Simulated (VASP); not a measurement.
Be2ZnSO3: single point with PBE

Be2ZnSO3:

```
Be Zn S O
1.0
     3.69375    0.00000    0.00000
     0.00000    3.69375    0.00000
     0.00000    0.00000    6.18938
Be Zn S O
2 1 1 3
Direct
  0.50000 0.00000 0.11311
  0.00000 0.50000 0.11311
  0.00000 0.00000 0.80213
  0.00000 0.00000 0.41167
  0.50000 0.00000 0.36621
  0.00000 0.50000 0.36621
  0.50000 0.50000 0.03182
```

The cell was generated, and may not be a known phase.

| Property | Result |
| --- | --- |
| Program | VASP 6.6.1 |
| Task | single point |
| Functional | PBE |
| Potentials or basis | VASP PAW PBE potentials, release 64 (Be, Zn, S, O) |
| Cutoff | 600 eV |
| k mesh | 5 × 5 × 3 |
| Occupations | gaussian, width 0.2 eV |
| Spin | no spin polarisation |

```json
{
  "Pressure": "0.0 GPa",
  "Largest force": "0.060 eV/Å",
  "Band gap on the k mesh": "1.10 eV (least direct gap 1.48 eV)"
}
```

Forces in eV/Å, atoms in the order of the input:
```
Be   0.000  0.000 -0.037
Be   0.000  0.000 -0.037
Zn   0.000  0.000  0.004
S    0.000  0.000 -0.025
O    0.000  0.000  0.060
O    0.000  0.000  0.060
O    0.000  0.000 -0.025
```

Stress tensor (GPa, compression positive):
```
-0.08  0.00  0.00
 0.00 -0.08  0.00
 0.00  0.00  0.05
```

Levels at points of the mesh, in eV from the valence-band top:
```tsv
k point	band 17	band 18	band 19	band 20	band 21	band 22	band 23	band 24
(0.00, 0.00, 0.00)	-2.45	-1.90	-1.90	-1.03	3.93	4.79	4.82	4.82
```

It took 38 s on 1 thread of Intel(R) Xeon(R) Processor (Emerald Rapids) (shared host), peak memory 0.21 GiB.

A k mesh can miss the band edges.
